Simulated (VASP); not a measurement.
# TaBiO (P4/mmm) in VASP: notebook

Runs on TaBiO. Level: PBE. Tasks: single point.

All numbers are computed with VASP 6.6.1; they aren't measurements. Logs are shortened: lines on timing, memory, paths and dates and some standing lists are left out, and cuts for length are marked.

## (1) The cell of the first run

Symmetry: P4/mmm, No. 123, tetragonal system. Conventional cell: a = 3.908 Å, b = 3.908 Å, c = 3.889 Å, α = 90.00°, β = 90.00°, γ = 90.00°. Ta (site symmetry 4/mmm) has 2 O at 1.94 Å within 2.6 Å. Bi (site symmetry 4/mmm) has 4 O at 2.76 Å and 8 Ta at 3.38 Å within 3.6 Å. Within 2.6 Å of O (site symmetry 4/mmm) lie 2 Ta at 1.94 Å.

The cell was generated, and may not be a known phase.

## (2) Single point, PBE

Input file INCAR:

```
SYSTEM = TaBiO
PREC     = Accurate       ! precision mode
ENCUT    = 700            ! plane-wave cutoff, eV
EDIFF    = 1E-6           ! SCF threshold, eV
ISMEAR   = 0              ! smearing method
SIGMA    = 0.15           ! smearing width, eV
LREAL    = .FALSE.        ! projectors in reciprocal space
LASPH    = .TRUE.         ! aspherical terms in the spheres
NELM     = 120            ! most SCF steps
ALGO     = Normal         ! electronic algorithm
ISIF     = 2              ! what is computed and relaxed
LWAVE    = .FALSE.        ! write WAVECAR
LCHARG   = .TRUE.         ! write CHGCAR
GGA      = PE             ! functional
LELF     = .TRUE.         ! ELF
LVHAR    = .TRUE.       
NBANDS   = 24             ! bands
GGA_COMPAT= .FALSE.
```

Input file KPOINTS:

```
regular mesh
0
G
  4 4 3
  0 0 0
```

Input file POSCAR:

```
TaBiO
1.0
    3.9076734478      0.0000000000      0.0000000000
    0.0000000000      3.9076734478      0.0000000000
    0.0000000000      0.0000000000      3.8887197442
Ta Bi O
1 1 1
Direct
    0.5000000000      0.5000000000      0.5000000000
    0.0000000000      0.0000000000      0.0000000000
    0.5000000000      0.5000000000      0.0000000000
```

Potentials or basis: VASP PAW PBE potentials, release 64 (Ta_sv_GW, Bi_d, O).

The run is started by

```
> cat potpaw_PBE.64/Ta_sv_GW/POTCAR potpaw_PBE.64/Bi_d/POTCAR potpaw_PBE.64/O/POTCAR > POTCAR
> mpirun -np 1 vasp_std > vasp.out
```

OUTCAR:

```text
SYSTEM = TaBiO
   PREC = Accurate
   ENCUT = 700
   EDIFF = 1E-6
   ISMEAR = 0
   LREAL = .FALSE.
   LASPH = .TRUE.
   NELM = 120
   ISIF = 2
   GGA = PE

 ion  position               nearest neighbor table
   1  0.500  0.500  0.500-   3 1.94   3 1.94   2 3.38   2 3.38   2 3.38   2 3.38   2 3.38   2 3.38
                             2 3.38   2 3.38
   2  0.000  0.000  0.000-   3 2.76   3 2.76   3 2.76   3 2.76   1 3.38   1 3.38   1 3.38   1 3.38
                             1 3.38   1 3.38   1 3.38   1 3.38
   3  0.500  0.500  0.000-   1 1.94   1 1.94   2 2.76   2 2.76   2 2.76   2 2.76

  LATTYP: Found a simple tetragonal cell.
 ALAT       =     3.9076734478
 C/A-ratio  =     0.9951496194

  Lattice vectors:

 A1 = (   3.9076734478,   0.0000000000,   0.0000000000)
 A2 = (   0.0000000000,   3.9076734478,   0.0000000000)
 A3 = (   0.0000000000,   0.0000000000,   3.8887197442)

Analysis of symmetry for initial positions (statically):
=====================================================================
 Subroutine PRICEL returns:
 Original cell was already a primitive cell.

 Routine SETGRP: Setting up the symmetry group for a
 simple tetragonal supercell.

 Subroutine GETGRP returns: Found 16 space group operations
 (whereof 16 operations were pure point group operations)
 out of a pool of 16 trial point group operations.

The static configuration has the point symmetry D_4h.

Analysis of symmetry for dynamics (positions and initial velocities):
=====================================================================
 Subroutine PRICEL returns:
 Original cell was already a primitive cell.

 Routine SETGRP: Setting up the symmetry group for a
 simple tetragonal supercell.

 Subroutine GETGRP returns: Found 16 space group operations
 (whereof 16 operations were pure point group operations)
 out of a pool of 16 trial point group operations.

The dynamic configuration has the point symmetry D_4h.

 Subroutine INISYM returns: Found 16 space group operations
 (whereof 16 operations are pure point group operations),
 and found     1 'primitive' translations

----------------------------------------------------------------------------------------

                                     Primitive cell

  volume of cell :      59.3804

  direct lattice vectors                    reciprocal lattice vectors
     3.907673448  0.000000000  0.000000000     0.255906747  0.000000000  0.000000000
     0.000000000  3.907673448  0.000000000     0.000000000  0.255906747  0.000000000
     0.000000000  0.000000000  3.888719744     0.000000000  0.000000000  0.257154042

  length of vectors
     3.907673448  3.907673448  3.888719744     0.255906747  0.255906747  0.257154042

  position of ions in fractional coordinates (direct lattice)
     0.500000000  0.500000000  0.500000000
     0.000000000  0.000000000  0.000000000
     0.500000000  0.500000000  0.000000000

  ion indices of the primitive-cell ions
   primitive index   ion index
                 1           1
                 2           2
                 3           3

----------------------------------------------------------------------------------------

 KPOINTS: regular mesh

Automatic generation of k-mesh.
 Grid dimensions read from file:
 generate k-points for:    4    4    3

 Generating k-lattice:

  Cartesian coordinates                     Fractional coordinates (reciprocal lattice)
     0.063976687  0.000000000  0.000000000     0.250000000  0.000000000  0.000000000
     0.000000000  0.063976687  0.000000000     0.000000000  0.250000000  0.000000000
     0.000000000  0.000000000  0.085718014     0.000000000  0.000000000  0.333333333

  Length of vectors
     0.063976687  0.063976687  0.085718014

  Shift w.r.t. Gamma in fractional coordinates (k-lattice)
     0.000000000  0.000000000  0.000000000

 Subroutine IBZKPT returns following result:
 ===========================================

 Found     12 irreducible k-points:

 Following reciprocal coordinates:
            Coordinates               Weight
  0.000000  0.000000  0.000000      1.000000
  0.250000  0.000000  0.000000      4.000000
  0.500000  0.000000  0.000000      2.000000
  0.250000  0.250000  0.000000      4.000000
  0.500000  0.250000  0.000000      4.000000
  0.500000  0.500000  0.000000      1.000000
  0.000000  0.000000  0.333333      2.000000
  0.250000  0.000000  0.333333      8.000000
  0.500000  0.000000  0.333333      4.000000
  0.250000  0.250000  0.333333      8.000000
  0.500000  0.250000  0.333333      8.000000
  0.500000  0.500000  0.333333      2.000000
   k-points           NKPTS =     12   k-points in BZ     NKDIM =     12   number of bands    NBANDS=     24
   number of dos      NEDOS =    301   number of ions     NIONS =      3
   total plane-waves  NPLWV =  46656
   dimension x,y,z NGX =    36 NGY =   36 NGZ =   36
   dimension x,y,z NGXF=    72 NGYF=   72 NGZF=   72
   ions per type =               1   1   1
   NGX,Y,Z   is equivalent  to a cutoff of  15.32, 15.32, 15.39 a.u.
   NGXF,Y,Z  is equivalent  to a cutoff of  30.63, 30.63, 30.78 a.u.
 SYSTEM =  TaBiO
   PREC   = accura    normal or accurate (medium, high low for compatibility)
   ISTART =      0    job   : 0-new  1-cont  2-samecut
   ICHARG =      2    charge: 1-file 2-atom 10-const
   ISPIN  =      1    spin polarized calculation?
   LNONCOLLINEAR =      F non collinear calculations
   LSORBIT =      F    spin-orbit coupling
   LASPH  =      T    aspherical Exc in radial PAW
   ENCUT  =  700.0 eV  51.45 Ry    7.17 a.u.   8.43  8.43  8.39*2*pi/ulx,y,z
   NELM   =    120;   NELMIN=  2; NELMDL= -5     # of ELM steps
   EDIFF  = 0.1E-05   stopping-criterion for ELM
   LREAL  =      F    real-space projection
   EDIFFG = 0.1E-04   stopping-criterion for IOM
   NSW    =      0    number of steps for IOM
   IBRION =     -1    ionic relax: 0-MD 1-quasi-New 2-CG
   NFREE  =      0    steps in history (QN), initial steepest desc. (CG)
   ISIF   =      2    stress and relaxation
   ISYM   =      2    0-nonsym 1-usesym 2-fastsym
   POTIM  = 0.5000    time-step for ionic-motion
   TEBEG  =    0.0;   TEEND  =   0.0 temperature during run
   PSTRESS=    0.0 pullay stress
   NELECT =      34.0000    total number of electrons
   NUPDOWN=      -1.0000    fix difference up-down
   EMIN   =  10.00;   EMAX   =-10.00  energy-range for DOS
   EFERMI =   0.00;   METHOD = LEGACY
   ISMEAR =     0;   SIGMA  =   0.15  broadening in eV -4-tet -1-fermi 0-gaus
   EFERMI_NEDOS =   21; number of points for ismear=-14 and -15
   IALGO  =     38    algorithm
   IMIX   =      4    mixing-type and parameters
     AMIX     =   0.40;   BMIX     =  1.00
     AMIX_MAG =   1.60;   BMIX_MAG =  1.00
  volume/ion in A,a.u.               =      19.79       133.57
  Fermi-wavevector in a.u.,A,eV,Ry     =   1.359419  2.568930 25.143848  1.848021
  Thomas-Fermi vector in A             =   2.486169
   LORBIT       =      0    0 simple, 1 ext, 2 COOP (PROOUT), +10 PAW based schemes
   GGA     = PE    functional components
   LHFCALC =     F    Hartree Fock is set to
   AEXX    =    0.0000 exact exchange contribution
   IVDW    =     0    specifies the selected vdW correction
   LEPSILON=     F    determine dielectric tensor
   LRPA    =     F    only Hartree local field effects (RPA)
 non-spin polarized calculation
 Gauss-broadening in eV      SIGMA  =   0.15
  energy-cutoff  :      700.00
  volume of cell :       59.38
 maximum number of plane-waves:      2517
 NGX is ok and might be reduce to    36

 number of electron      34.0000003 magnetization

 Free energy of the ion-electron system (eV)
  ---------------------------------------------------
  ext. energy  EPLUGINS =         0.00000000
  ---------------------------------------------------
  free energy    TOTEN  =       -24.23537181 eV

  energy without entropy =      -24.20333734  energy(sigma->0) =      -24.21935457

 E-fermi :   8.4544     XC(G=0): -11.1374

 val. band max:        8.2900628920   @ k =   0.5000   0.2500   0.3333
 cond. band min:       8.4626771904   @ k =   0.2500   0.2500   0.0000
 fundamental gap:      0.1726142984
 Fermi energy:         8.4544190023

 k-point     1 :       0.0000    0.0000    0.0000
  band No.  band energies     occupation
      1     -60.6162      2.00000
      2     -27.3269      2.00000
      3     -26.9267      2.00000
      4     -26.9267      2.00000
      5     -14.8654      2.00000
      6     -14.8299      2.00000
[... 16 lines left out ...]
     23      14.7665      0.00000
     24      15.9086      0.00000

 k-point     2 :       0.2500    0.0000    0.0000
  band No.  band energies     occupation
      1     -60.6159      2.00000
      2     -27.3259      2.00000
      3     -26.9407      2.00000
      4     -26.9257      2.00000
      5     -14.8484      2.00000
      6     -14.8391      2.00000
[... 16 lines left out ...]
     23      14.3933      0.00000
     24      15.9247      0.00000

 k-point     3 :       0.5000    0.0000    0.0000
  band No.  band energies     occupation
      1     -60.6157      2.00000
      2     -27.3249      2.00000
      3     -26.9547      2.00000
      4     -26.9248      2.00000
      5     -14.8483      2.00000
      6     -14.8334      2.00000
[... 16 lines left out ...]
     23      12.4193      0.00000
     24      15.7471      0.00000

 k-point     4 :       0.2500    0.2500    0.0000
  band No.  band energies     occupation
      1     -60.6157      2.00000
      2     -27.3248      2.00000
      3     -26.9398      2.00000
      4     -26.9391      2.00000
      5     -14.8756      2.00000
      6     -14.8286      2.00000
[... 16 lines left out ...]
     23      14.2995      0.00000
     24      15.9541      0.00000

 k-point     5 :       0.5000    0.2500    0.0000
  band No.  band energies     occupation
      1     -60.6155      2.00000
      2     -27.3237      2.00000
      3     -26.9531      2.00000
      4     -26.9382      2.00000
      5     -14.9078      2.00000
      6     -14.8113      2.00000
[... 16 lines left out ...]
     23      14.5223      0.00000
     24      15.4675      0.00000

 k-point     6 :       0.5000    0.5000    0.0000
  band No.  band energies     occupation
      1     -60.6152      2.00000
      2     -27.3224      2.00000
      3     -26.9515      2.00000
      4     -26.9515      2.00000
      5     -14.9632      2.00000
      6     -14.7911      2.00000
[... 16 lines left out ...]
     23      15.0126      0.00000
     24      15.8515      0.00000

 k-point     7 :       0.0000    0.0000    0.3333
  band No.  band energies     occupation
      1     -60.6154      2.00000
      2     -27.4473      2.00000
      3     -26.9223      2.00000
      4     -26.9223      2.00000
      5     -14.8636      2.00000
      6     -14.8285      2.00000
[... 16 lines left out ...]
     23      13.9696      0.00000
     24      16.0976      0.00000

 k-point     8 :       0.2500    0.0000    0.3333
  band No.  band energies     occupation
      1     -60.6151      2.00000
      2     -27.4455      2.00000
      3     -26.9358      2.00000
      4     -26.9211      2.00000
      5     -14.8469      2.00000
      6     -14.8394      2.00000
[... 16 lines left out ...]
     23      15.3893      0.00000
     24      16.2335      0.00000

 k-point     9 :       0.5000    0.0000    0.3333
  band No.  band energies     occupation
      1     -60.6149      2.00000
      2     -27.4438      2.00000
      3     -26.9492      2.00000
      4     -26.9200      2.00000
      5     -14.8502      2.00000
      6     -14.8319      2.00000
[... 16 lines left out ...]
     23      14.7596      0.00000
     24      17.7778      0.00000

 k-point    10 :       0.2500    0.2500    0.3333
  band No.  band energies     occupation
      1     -60.6149      2.00000
      2     -27.4440      2.00000
      3     -26.9346      2.00000
      4     -26.9346      2.00000
      5     -14.8629      2.00000
      6     -14.8277      2.00000
[... 16 lines left out ...]
     23      14.2938      0.00000
     24      16.8494      0.00000

 k-point    11 :       0.5000    0.2500    0.3333
  band No.  band energies     occupation
      1     -60.6147      2.00000
      2     -27.4426      2.00000
      3     -26.9480      2.00000
      4     -26.9334      2.00000
      5     -14.8851      2.00000
      6     -14.8103      2.00000
[... 16 lines left out ...]
     23      14.0275      0.00000
     24      14.5565      0.00000

 k-point    12 :       0.5000    0.5000    0.3333
  band No.  band energies     occupation
      1     -60.6144      2.00000
      2     -27.4414      2.00000
      3     -26.9468      2.00000
      4     -26.9468      2.00000
      5     -14.9187      2.00000
      6     -14.7904      2.00000
[... 16 lines left out ...]
     23      12.9866      0.00000
     24      12.9866      0.00000

------------------------ aborting loop because EDIFF is reached ----------------------------------------

  FORCE on cell =-STRESS in cart. coord.  units (eV):
  Direction    XX          YY          ZZ          XY          YZ          ZX
  --------------------------------------------------------------------------------------
  -------------------------------------------------------------------------------------
  Total        0.0041476      0.0041476      0.0521848      0.0000000      0.0000000      0.0000000
  in kB        0.1119091      0.1119091      1.4080290      0.0000000      0.0000000      0.0000000
  external PRESSURE =       0.5439491 kB  Pullay stress =       0.0000000 kB

 VOLUME and BASIS-vectors are now :
 -----------------------------------------------------------------------------
  energy-cutoff  :      700.00
  volume of cell :       59.38
      direct lattice vectors                 reciprocal lattice vectors
     3.907673448  0.000000000  0.000000000     0.255906747  0.000000000  0.000000000
     0.000000000  3.907673448  0.000000000     0.000000000  0.255906747  0.000000000
     0.000000000  0.000000000  3.888719744     0.000000000  0.000000000  0.257154042

 POSITION                                       TOTAL-FORCE (eV/Angst)
 -----------------------------------------------------------------------------------
      1.95384      1.95384      1.94436         0.000000      0.000000      0.000000
      0.00000      0.00000      0.00000         0.000000      0.000000      0.000000
      1.95384      1.95384      0.00000         0.000000      0.000000      0.000000
 -----------------------------------------------------------------------------------
    total drift:                                0.000000      0.000000      0.000000

  FREE ENERGIE OF THE ION-ELECTRON SYSTEM (eV)
  ---------------------------------------------------
  free  energy   TOTEN  =       -24.2353718129 eV

  energy  without entropy=      -24.2033373352  energy(sigma->0) =      -24.21935457
```

Run time: 26 s. Hardware: 1 thread of AMD EPYC 7R13 (Zen 3), shared host; peak memory 0.2 GiB.

Results:

```yaml
Free_energy: -24.2354 eV
Pressure: 0.1 GPa
Band_gap_on_the_k_mesh: zero (bands 17 and 18 overlap by 1.25 eV)
```

Levels at points of the mesh, in eV from the Fermi level:
```csv
k point,band 14,band 15,band 16,band 17,band 18,band 19,band 20,band 21
"(0.00, 0.00, 0.00)",-4.93,-1.49,-0.86,0.42,0.42,0.56,0.87,1.66
"(0.50, 0.00, 0.00)",-4.55,-4.38,-1.71,-1.58,0.45,1.27,3.10,3.35
"(0.50, 0.50, 0.00)",-4.71,-0.35,-0.35,-0.33,-0.33,0.53,1.46,1.72
```

Caveat: the k points lie up to 0.54 Å⁻¹ apart, too coarse for converged energies and pressures of a metal; spin-orbit coupling is left out, which moves the levels of the heavy elements.

## (3) Single point, PBE

This run uses another cell than the first one, of 20.19 Å³/atom.

Input file INCAR:

```
PREC     = Accurate       # precision mode
ENCUT    = 600            # plane-wave cutoff, eV
EDIFF    = 1E-6           # SCF threshold, eV
ISMEAR   = 0              # smearing method
SIGMA    = 0.15           # smearing width, eV
LREAL    = F              # projectors in reciprocal space
LASPH    = T              # aspherical terms in the spheres
NELM     = 120            # most SCF steps
ALGO     = Normal         # electronic algorithm
ISIF     = 2              # what is computed and relaxed
LWAVE    = F              # write WAVECAR
LCHARG   = F              # write CHGCAR
GGA      = PE             # functional
NBANDS   = 23             # bands
GGA_COMPAT= F
```

Input file KPOINTS:

```
regular mesh
0
Gamma
  4 4 4
```

Input file POSCAR:

```
TaBiO
1.0
    3.9549489780      0.0000000000      0.0000000000
    0.0000000000      3.9549489780      0.0000000000
    0.0000000000      0.0000000000      3.8714157722
Ta Bi O
1 1 1
Direct
    0.0000000000      0.0000000000      0.5000000000
    0.5000000000      0.5000000000      0.0000000000
    0.0000000000      0.0000000000      0.0000000000
```

Potentials or basis: VASP PAW PBE potentials, release 64 (Ta_pv, Bi_d, O).

The run is started by

```
> cat potpaw_PBE.64/Ta_pv/POTCAR potpaw_PBE.64/Bi_d/POTCAR potpaw_PBE.64/O/POTCAR > POTCAR
> mpirun -np 1 vasp_std > vasp.out
```

It took 20 s on 1 thread of Intel Xeon 8481C, shared host; peak memory 0.19 GiB.

Results (log left out):

```yaml
Free_energy: -21.7678 eV
Pressure: -0.1 GPa
Band_gap_on_the_k_mesh: zero (bands 16 and 17 overlap by 1.29 eV)
```

Stress tensor (GPa, compression positive):
```
-0.39  0.00  0.00
 0.00 -0.39  0.00
 0.00  0.00  0.42
```

Levels at points of the mesh, in eV from the Fermi level:
```csv
k point,band 12,band 13,band 14,band 15,band 16,band 17,band 18,band 19,band 20,band 21
"(0.00, 0.00, 0.00)",-5.65,-4.78,-1.37,-0.73,0.43,0.43,0.84,0.84,1.64,1.64
"(0.50, 0.00, 0.00)",-4.63,-4.39,-4.33,-1.51,-1.48,0.46,1.23,3.20,3.49,3.94
"(0.50, 0.50, 0.00)",-6.80,-4.60,-0.29,-0.29,-0.26,-0.26,0.60,1.32,1.67,1.98
"(0.00, 0.00, 0.50)",-6.65,-6.65,-5.38,-0.94,0.92,2.45,2.45,4.00,4.00,4.53
"(0.50, 0.00, 0.50)",-6.19,-4.96,-3.44,-2.06,-1.71,0.15,1.41,1.68,3.13,3.40
"(0.50, 0.50, 0.50)",-7.58,-7.58,-3.71,1.03,1.03,1.64,1.64,1.67,1.76,3.71
```

Caveat: the k points lie up to 0.41 Å⁻¹ apart, too coarse for converged energies and pressures of a metal; spin-orbit coupling is left out, which moves the levels of the heavy elements.

The gap in the log of VASP goes by the Fermi energy; the results here count the filled bands.